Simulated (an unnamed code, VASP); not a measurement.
**Two plane-wave programs on Nb3W**

INCAR

```
SYSTEM = Nb3W
PREC     = Accurate       ! precision mode
ENCUT    = 500            ! plane-wave cutoff, eV
EDIFF    = 1E-7           ! SCF threshold, eV
ISMEAR   = 0              ! smearing method
SIGMA    = 0.1            ! smearing width, eV
LREAL    = .FALSE.        ! projectors in reciprocal space
LASPH    = .TRUE.         ! aspherical terms in the spheres
NELM     = 120            ! most SCF steps
ALGO     = Normal         ! electronic algorithm
ISIF     = 3              ! what is computed and relaxed
LWAVE    = .FALSE.        ! write WAVECAR
LCHARG   = .FALSE.        ! write CHGCAR
GGA      = PE             ! functional
IBRION   = 2              ! ionic algorithm
NSW      = 100            ! ionic steps
EDIFFG   = -0.01          ! ionic threshold
GGA_COMPAT= .FALSE.      
NELMIN   = 4
```

The input KPOINTS:

```
Automatic mesh
0
G
  10 10 10
  0 0 0
```

POSCAR

```
Nb3W
1.0
    4.9140227011      0.0000000000      0.0000000000
    0.0000000000      4.9140227011      0.0000000000
    0.0000000000      0.0000000000      4.9140227011
Nb W
3 1
Direct
    0.5000000000      0.0000000000      0.0000000000
    0.0000000000      0.5000000000      0.0000000000
    0.0000000000      0.0000000000      0.5000000000
    0.0000000000      0.0000000000      0.0000000000
```

Input for the unnamed code:

```yaml
crystal:
  lattice:
    - [4.9140227011, 0.0, 0.0]
    - [0.0, 4.9140227011, 0.0]
    - [0.0, 0.0, 4.9140227011]
  atoms:
    - { symbol: Nb, position: [0.5, 0.0, 0.0] }
    - { symbol: Nb, position: [0.0, 0.5, 0.0] }
    - { symbol: Nb, position: [0.0, 0.0, 0.5] }
    - { symbol: W, position: [0.0, 0.0, 0.0] }
basis:
  ecutwfc: 420
kpoints:
  mp_grid: { grid: [10, 10, 10] }
hamiltonian:
  xc: pbe
scf:
  occupations: { method: gaussian, width: 0.1 }
output:
  forces: true
  stress: true
  eigenvalues: true
relax:
  adjacent_minimum: "off"
  f_tol: 0.01
  max_steps: 80
  cell: { stress_tol: 0.05 }
```

Alike in both runs: task relaxation of cell and atoms; functional PBE; k mesh 10 × 10 × 10; occupations gaussian, width 0.1 eV; no spin polarisation.

|  | VASP | unnamed code |
| --- | --- | --- |
| version | VASP 6.6.1 | unnamed code |
| potentials or method | VASP PAW PBE potentials, release 64 (Nb_sv, W_sv) | scalar-relativistic, plane waves, PAW |
| plane-wave cutoff (eV) | 500 | 420 |
| valence electrons in the cell | 53 | 53 |

```csv
,VASP,unnamed code,unnamed code less VASP
"gap on the k mesh at the Fermi level, each at its own relaxed structure (eV)",none,none,-
relaxed volume (Å³/atom),29.77,29.73,-0.041
relaxed length of the cell vector where the two differ most in proportion (Å),4.920,4.917,-0.0023
```

A gap of «none» marks a metal or a gap that the smearing closes.

Neither program's run includes spin-orbit coupling.

Time and hardware:

- unnamed code: 93 s of wall time on 1 thread of an Arm Neoverse N1, started by `dft run input.yaml --threads 1 --pin off --max-ram 2560MiB --backend cpu --events-out ev --progress --plain --runs-dir out`.

Each time is that of a single run on a shared host, so it is rough. The unnamed code's time covers its whole relaxation, of 4 steps. The unnamed code was a development build. These times show the scale of the cost.
